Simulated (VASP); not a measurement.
# N (P4_2/mnm) in VASP: settings compared

N is run at these levels: PBEsol, BLYP, LDA; tasks: single point.

Program: VASP 6.6.1. These are calculated values, not measurements. Logs are shortened: lines on timing, memory, paths and dates and some standing lists are left out, and cuts for length are marked.

### Step 1. The cell of the first run

The structure is tetragonal, space group P4_2/mnm (No. 136). The conventional cell has a = 4.084 Å, b = 4.084 Å, c = 5.346 Å, α = 90.00°, β = 90.00°, γ = 90.00°. Within 1.5 Å of N (site symmetry m2m) lie 1 N at 1.11 Å.

### Step 2. Single point, PBEsol

INCAR

```
SYSTEM = N
PREC     = Accurate       ! precision mode
ENCUT    = 600            ! plane-wave cutoff, eV
EDIFF    = 1E-6           ! SCF threshold, eV
ISMEAR   = 0              ! smearing method
SIGMA    = 0.01           ! smearing width, eV
LREAL    = .FALSE.        ! projectors in reciprocal space
LASPH    = .TRUE.         ! aspherical terms in the spheres
NELM     = 120            ! most SCF steps
ALGO     = Normal         ! electronic algorithm
ISIF     = 2              ! what is computed and relaxed
LWAVE    = .FALSE.        ! write WAVECAR
LCHARG   = .FALSE.        ! write CHGCAR
GGA      = PS             ! functional
NBANDS   = 18             ! bands
GGA_COMPAT= .FALSE.
```

KPOINTS

```
Automatic mesh
0
G
  5 5 4
  0 0 0
```

POSCAR

```
N
1.0
    4.0840620000      0.0000000000      0.0000000000
    0.0000000000      4.0840620000      0.0000000000
    0.0000000000      0.0000000000      5.3459130000
N
4
Direct
    0.9042750000      0.9042750000      0.0000000000
    0.5957250000      0.4042750000      0.5000000000
    0.0957250000      0.0957250000      0.0000000000
    0.4042750000      0.5957250000      0.5000000000
```

Potentials or basis: VASP PAW PBE potentials, release 64 (N).

Run with:

```
$ cat potpaw_PBE.64/N/POTCAR > POTCAR
$ mpirun -np 1 vasp_std > vasp.out
```

OUTCAR:

```text
SYSTEM = N
   PREC = Accurate
   ENCUT = 600
   EDIFF = 1E-6
   ISMEAR = 0
   LREAL = .FALSE.
   LASPH = .TRUE.
   NELM = 120
   ISIF = 2
   GGA = PS

 ion  position               nearest neighbor table
   1  0.904  0.904  0.000-   3 1.11
   2  0.596  0.404  0.500-   4 1.11
   3  0.096  0.096  0.000-   1 1.11
   4  0.404  0.596  0.500-   2 1.11

  LATTYP: Found a simple tetragonal cell.
 ALAT       =     4.0840620000
 C/A-ratio  =     1.3089695994

  Lattice vectors:

 A1 = (   4.0840620000,   0.0000000000,   0.0000000000)
 A2 = (   0.0000000000,   4.0840620000,   0.0000000000)
 A3 = (   0.0000000000,   0.0000000000,   5.3459130000)

Analysis of symmetry for initial positions (statically):
=====================================================================
 Subroutine PRICEL returns:
 Original cell was already a primitive cell.

 Routine SETGRP: Setting up the symmetry group for a
 simple tetragonal supercell.

 Subroutine GETGRP returns: Found 16 space group operations
 (whereof  8 operations were pure point group operations)
 out of a pool of 16 trial point group operations.

The static configuration has the point symmetry D_2h.
 The point group associated with its full space group is D_4h.

Analysis of symmetry for dynamics (positions and initial velocities):
=====================================================================
 Subroutine PRICEL returns:
 Original cell was already a primitive cell.

 Routine SETGRP: Setting up the symmetry group for a
 simple tetragonal supercell.

 Subroutine GETGRP returns: Found 16 space group operations
 (whereof  8 operations were pure point group operations)
 out of a pool of 16 trial point group operations.

The dynamic configuration has the point symmetry D_2h.
 The point group associated with its full space group is D_4h.

 Subroutine INISYM returns: Found 16 space group operations
 (whereof  8 operations are pure point group operations),
 and found     1 'primitive' translations

----------------------------------------------------------------------------------------

                                     Primitive cell

  volume of cell :      89.1675

  direct lattice vectors                    reciprocal lattice vectors
     4.084062000  0.000000000  0.000000000     0.244854265  0.000000000  0.000000000
     0.000000000  4.084062000  0.000000000     0.000000000  0.244854265  0.000000000
     0.000000000  0.000000000  5.345913000     0.000000000  0.000000000  0.187058787

  length of vectors
     4.084062000  4.084062000  5.345913000     0.244854265  0.244854265  0.187058787

  position of ions in fractional coordinates (direct lattice)
     0.904275000  0.904275000  0.000000000
     0.595725000  0.404275000  0.500000000
     0.095725000  0.095725000  0.000000000
     0.404275000  0.595725000  0.500000000

  ion indices of the primitive-cell ions
   primitive index   ion index
                 1           1
                 2           2
                 3           3
                 4           4

----------------------------------------------------------------------------------------

 KPOINTS: Automatic mesh

Automatic generation of k-mesh.
 Grid dimensions read from file:
 generate k-points for:    5    5    4

 Generating k-lattice:

  Cartesian coordinates                     Fractional coordinates (reciprocal lattice)
     0.048970853  0.000000000  0.000000000     0.200000000  0.000000000  0.000000000
     0.000000000  0.048970853  0.000000000     0.000000000  0.200000000  0.000000000
     0.000000000  0.000000000  0.046764697     0.000000000  0.000000000  0.250000000

  Length of vectors
     0.048970853  0.048970853  0.046764697

  Shift w.r.t. Gamma in fractional coordinates (k-lattice)
     0.000000000  0.000000000  0.000000000

 Subroutine IBZKPT returns following result:
 ===========================================

 Found     18 irreducible k-points:

 Following reciprocal coordinates:
            Coordinates               Weight
  0.000000  0.000000  0.000000      1.000000
  0.200000  0.000000  0.000000      4.000000
  0.400000  0.000000  0.000000      4.000000
  0.200000  0.200000  0.000000      4.000000
  0.400000  0.200000  0.000000      8.000000
  0.400000  0.400000  0.000000      4.000000
[... 10 lines left out ...]
  0.400000  0.200000  0.500000      8.000000
  0.400000  0.400000  0.500000      4.000000
   k-points           NKPTS =     18   k-points in BZ     NKDIM =     18   number of bands    NBANDS=     18
   number of dos      NEDOS =    301   number of ions     NIONS =      4
   total plane-waves  NPLWV =  62208
   dimension x,y,z NGX =    36 NGY =   36 NGZ =   48
   dimension x,y,z NGXF=    72 NGYF=   72 NGZF=   96
   ions per type =               4
   NGX,Y,Z   is equivalent  to a cutoff of  14.65, 14.65, 14.93 a.u.
   NGXF,Y,Z  is equivalent  to a cutoff of  29.31, 29.31, 29.85 a.u.
 SYSTEM =  N
   PREC   = accura    normal or accurate (medium, high low for compatibility)
   ISTART =      0    job   : 0-new  1-cont  2-samecut
   ICHARG =      2    charge: 1-file 2-atom 10-const
   ISPIN  =      1    spin polarized calculation?
   LNONCOLLINEAR =      F non collinear calculations
   LSORBIT =      F    spin-orbit coupling
   LASPH  =      T    aspherical Exc in radial PAW
   ENCUT  =  600.0 eV  44.10 Ry    6.64 a.u.   8.16  8.16 10.68*2*pi/ulx,y,z
   NELM   =    120;   NELMIN=  2; NELMDL= -5     # of ELM steps
   EDIFF  = 0.1E-05   stopping-criterion for ELM
   LREAL  =      F    real-space projection
   EDIFFG = 0.1E-04   stopping-criterion for IOM
   NSW    =      0    number of steps for IOM
   IBRION =     -1    ionic relax: 0-MD 1-quasi-New 2-CG
   NFREE  =      0    steps in history (QN), initial steepest desc. (CG)
   ISIF   =      2    stress and relaxation
   ISYM   =      2    0-nonsym 1-usesym 2-fastsym
   POTIM  = 0.5000    time-step for ionic-motion
   TEBEG  =    0.0;   TEEND  =   0.0 temperature during run
   PSTRESS=    0.0 pullay stress
   NELECT =      20.0000    total number of electrons
   NUPDOWN=      -1.0000    fix difference up-down
   EMIN   =  10.00;   EMAX   =-10.00  energy-range for DOS
   EFERMI =   0.00;   METHOD = LEGACY
   ISMEAR =     0;   SIGMA  =   0.01  broadening in eV -4-tet -1-fermi 0-gaus
   EFERMI_NEDOS =   21; number of points for ismear=-14 and -15
   IALGO  =     38    algorithm
   IMIX   =      4    mixing-type and parameters
     AMIX     =   0.40;   BMIX     =  1.00
     AMIX_MAG =   1.60;   BMIX_MAG =  1.00
  volume/ion in A,a.u.               =      22.29       150.43
  Fermi-wavevector in a.u.,A,eV,Ry     =   0.994678  1.879669 13.461399  0.989385
  Thomas-Fermi vector in A             =   2.126646
   LORBIT       =      0    0 simple, 1 ext, 2 COOP (PROOUT), +10 PAW based schemes
   GGA     = PS    functional components
   LHFCALC =     F    Hartree Fock is set to
   AEXX    =    0.0000 exact exchange contribution
   IVDW    =     0    specifies the selected vdW correction
   LEPSILON=     F    determine dielectric tensor
   LRPA    =     F    only Hartree local field effects (RPA)
 non-spin polarized calculation
 Gauss-broadening in eV      SIGMA  =   0.01
  energy-cutoff  :      600.00
  volume of cell :       89.17
 maximum number of plane-waves:      2993
 NGX is ok and might be reduce to    36

 number of electron      19.9999998 magnetization

 Free energy of the ion-electron system (eV)
  ---------------------------------------------------
  ext. energy  EPLUGINS =         0.00000000
  ---------------------------------------------------
  free energy    TOTEN  =       -34.15235714 eV

  energy without entropy =      -34.15235714  energy(sigma->0) =      -34.15235714

 E-fermi :  -6.3004     XC(G=0):  -6.4907

 val. band max:       -6.4102875452   @ k =   0.4000   0.4000   0.2500
 cond. band min:       0.4583669586   @ k =   0.0000   0.0000   0.0000
 fundamental gap:      6.8686545038
 Fermi energy:        -6.3004108983

 k-point     1 :       0.0000    0.0000    0.0000
  band No.  band energies     occupation
      1     -24.7602      2.00000
      2     -24.6968      2.00000
      3      -9.7198      2.00000
      4      -9.7198      2.00000
      5      -8.4562      2.00000
      6      -7.8847      2.00000
[... 10 lines left out ...]
     17       7.6478      0.00000
     18      11.4685      0.00000

 k-point     2 :       0.2000    0.0000    0.0000
  band No.  band energies     occupation
      1     -24.7500      2.00000
      2     -24.6986      2.00000
      3      -9.8081      2.00000
      4      -9.8032      2.00000
      5      -8.3824      2.00000
      6      -8.0447      2.00000
[... 10 lines left out ...]
     17       7.8880      0.00000
     18      10.0638      0.00000

 k-point     3 :       0.4000    0.0000    0.0000
  band No.  band energies     occupation
      1     -24.7273      2.00000
      2     -24.7077      2.00000
      3      -9.9456      2.00000
      4      -9.9417      2.00000
      5      -8.1977      2.00000
      6      -8.1120      2.00000
[... 10 lines left out ...]
     17       8.6051      0.00000
     18       9.4684      0.00000

 k-point     4 :       0.2000    0.2000    0.0000
  band No.  band energies     occupation
      1     -24.7409      2.00000
      2     -24.6994      2.00000
      3      -9.8913      2.00000
      4      -9.8673      2.00000
      5      -8.3185      2.00000
      6      -8.1324      2.00000
[... 249 lines left out ...]
      4      -9.8504      2.00000
      5      -8.3790      2.00000
      6      -8.1038      2.00000
[... 10 lines left out ...]
     17       9.1664      0.00000
     18       9.3268      0.00000

 k-point    17 :       0.4000    0.2000    0.5000
  band No.  band energies     occupation
      1     -24.7131      2.00000
      2     -24.7131      2.00000
      3     -10.0184      2.00000
      4      -9.9860      2.00000
      5      -8.3337      2.00000
      6      -8.2045      2.00000
[... 10 lines left out ...]
     17       8.2117      0.00000
     18       8.7288      0.00000

 k-point    18 :       0.4000    0.4000    0.5000
  band No.  band energies     occupation
      1     -24.7064      2.00000
      2     -24.7064      2.00000
      3     -10.0836      2.00000
      4     -10.0648      2.00000
      5      -8.3363      2.00000
      6      -8.2511      2.00000
[... 10 lines left out ...]
     17       8.4513      0.00000
     18       8.4659      0.00000

------------------------ aborting loop because EDIFF is reached ----------------------------------------

  FORCE on cell =-STRESS in cart. coord.  units (eV):
  Direction    XX          YY          ZZ          XY          YZ          ZX
  --------------------------------------------------------------------------------------
  -------------------------------------------------------------------------------------
  Total        0.9198162      0.9198162      0.0860192      0.0000000      0.0000000      0.0000000
  in kB       16.5274212     16.5274212      1.5456082      0.0000000      0.0000000      0.0000000
  external PRESSURE =      11.5334835 kB  Pullay stress =       0.0000000 kB

 VOLUME and BASIS-vectors are now :
 -----------------------------------------------------------------------------
  energy-cutoff  :      600.00
  volume of cell :       89.17
      direct lattice vectors                 reciprocal lattice vectors
     4.084062000  0.000000000  0.000000000     0.244854265  0.000000000  0.000000000
     0.000000000  4.084062000  0.000000000     0.000000000  0.244854265  0.000000000
     0.000000000  0.000000000  5.345913000     0.000000000  0.000000000  0.187058787

 POSITION                                       TOTAL-FORCE (eV/Angst)
 -----------------------------------------------------------------------------------
      3.69312      3.69312      0.00000        -0.558473     -0.558473      0.000000
      2.43298      1.65108      2.67296         0.558473     -0.558473      0.000000
      0.39095      0.39095      0.00000         0.558473      0.558473     -0.000000
      1.65108      2.43298      2.67296        -0.558473      0.558473      0.000000
 -----------------------------------------------------------------------------------
    total drift:                               -0.000000      0.000000      0.000000

  FREE ENERGIE OF THE ION-ELECTRON SYSTEM (eV)
  ---------------------------------------------------
  free  energy   TOTEN  =       -34.1523571435 eV

  energy  without entropy=      -34.1523571435  energy(sigma->0) =      -34.15235714
```

Wall time 24 s (1 thread of Intel Xeon Platinum 8375C at 2.90GHz (Ice Lake), shared host); peak memory 0.22 GiB.

Results:

* Free energy: -34.1524 eV
* Pressure: 1.2 GPa
* Largest force: 0.790 eV/Å
* Band gap on the k mesh: 6.87 eV (least direct gap 7.03 eV)

Forces on the atoms (eV/Å):
```
N   -0.558 -0.558  0.000
N    0.558 -0.558  0.000
N    0.558  0.558  0.000
N   -0.558  0.558  0.000
```

Caveat: the standard files for N, O and F lose accuracy on very short bonds; this functional lacks dispersion, which holds the molecules together, so the pressure and a relaxed volume are unreliable; the PAW data sets were made with another functional, which shifts forces and pressure a little. A k mesh can miss the band edges.

### Step 3. Single point, BLYP

INCAR

```
SYSTEM = N
AGGAC = 1.0 ; AGGAX = 1.0
ALDAC = 0.0 ; ALDAX = 1.0
ALGO = Normal ; EDIFF = 1E-6
ENCUT = 600 ; GGA = B5
GGA_COMPAT = .FALSE. ; ISIF = 2
ISMEAR = 0 ; LASPH = .TRUE.
LCHARG = .FALSE. ; LREAL = .FALSE.
LWAVE = .FALSE. ; NBANDS = 18
NELM = 120 ; PREC = Accurate
SIGMA = 0.01
```

KPOINTS

```
k-points
0
G
  5 5 4
  0 0 0
```

POSCAR is that of step 2.

Potentials or basis: VASP PAW PBE potentials, release 64 (N).

Run with:

```
$ cat potpaw_PBE.64/N/POTCAR > POTCAR
$ mpirun -np 1 vasp_std > vasp.out
```

Wall time 33 s (1 thread of Intel Xeon Platinum 8375C at 2.90GHz (Ice Lake), shared host); peak memory 0.22 GiB.

It converged, with:

```
Free energy            : -32.1586 eV
Pressure               : 1.4 GPa
Largest force          : 0.599 eV/Å
Band gap on the k mesh : 6.97 eV (least direct gap 7.14 eV)
```

Forces on the atoms (eV/Å):
```
N   -0.424 -0.424  0.000
N    0.424 -0.424  0.000
N    0.424  0.424  0.000
N   -0.424  0.424  0.000
```

Stress tensor (GPa, compression positive):
```
1.78 0.00 0.00
0.00 1.78 0.00
0.00 0.00 0.65
```

Levels at points of the mesh, in eV from the valence-band top:
| k point | band 8 | band 9 | band 10 | band 11 | band 12 | band 13 |
| --- | --- | --- | --- | --- | --- | --- |
| (0.00, 0.00, 0.00) | -1.17 | -0.97 | -0.17 | 6.97 | 7.84 | 8.21 |
| (0.00, 0.00, 0.50) | -1.28 | -0.38 | -0.38 | 7.38 | 7.38 | 8.20 |

Caveat: the standard files for N, O and F lose accuracy on very short bonds; this functional lacks dispersion, which holds the molecules together, so the pressure and a relaxed volume are unreliable; the PAW data sets were made with another functional, which shifts forces and pressure a little. A k mesh can miss the band edges.

### Step 4. Single point, LDA

INCAR

```
SYSTEM = N
PREC = Accurate
ENCUT = 600
EDIFF = 1E-6
ISMEAR = 0
SIGMA = 0.01
LREAL = .False.
LASPH = .True.
NELM = 120
ALGO = Normal
ISIF = 2
LWAVE = .False.
LCHARG = .False.
NBANDS = 18
GGA_COMPAT = .False.
```

KPOINTS

```
regular mesh
0
Gamma
  5 5 4
  0 0 0
```

POSCAR is that of step 3.

Potentials or basis: VASP PAW LDA potentials, release 64 (N).

Run with:

```
$ cat potpaw_LDA.64/N/POTCAR > POTCAR
$ mpirun -np 1 vasp_std > vasp.out
```

Run time: 20 s. Hardware: 1 thread of Intel Xeon Platinum 8375C at 2.90GHz (Ice Lake), shared host; peak memory 0.19 GiB.

Results (log left out):

```
Free energy            : -35.1941 eV
Pressure               : -1.3 GPa
Largest force          : 0.381 eV/Å
Band gap on the k mesh : 6.73 eV (least direct gap 6.90 eV)
```

Forces on the atoms (eV/Å):
```
N    0.270  0.270  0.000
N   -0.270  0.270  0.000
N   -0.270 -0.270  0.000
N    0.270 -0.270  0.000
```

Stress tensor (GPa, compression positive):
```
-1.52  0.00  0.00
 0.00 -1.52  0.00
 0.00  0.00 -0.72
```

Levels at points of the mesh, in eV from the valence-band top:
```
           k point  band 6  band 7  band 8  band 9  band 10  band 11  band 12  band 13  band 14  band 15
(0.00, 0.00, 0.00)   -1.51   -1.51   -1.41   -1.04    -0.17     6.73     7.65     8.03     8.03    10.82
(0.00, 0.00, 0.50)   -1.93   -1.52   -1.52   -0.43    -0.43     7.16     7.16     8.01     8.01    11.63
```

Caveat: the standard files for N, O and F lose accuracy on very short bonds.

### Step 5. The runs side by side

| level | potentials or basis | gap on the mesh (eV) | pressure (GPa) | largest force (eV/Å) |
| --- | --- | --- | --- | --- |
| PBEsol | VASP PAW PBE potentials, release 64 (N) | 6.87 | 1.2 | 0.79 |
| BLYP | VASP PAW PBE potentials, release 64 (N) | 6.97 | 1.4 | 0.60 |
| LDA | VASP PAW LDA potentials, release 64 (N) | 6.73 | -1.3 | 0.38 |

Alike in all rows: task single point; no spin polarisation; cell as given; k mesh 5 × 5 × 4; cutoff (eV) 600; smearing gaussian 0.01 eV.

Caveats: the standard files for N, O and F lose accuracy on very short bonds; this functional lacks dispersion, which holds the molecules together, so the pressure and a relaxed volume are unreliable (at least some runs); the PAW data sets were made with another functional, which shifts forces and pressure a little (at least some runs).

Absolute energies hang on the potentials; compare differences alone.
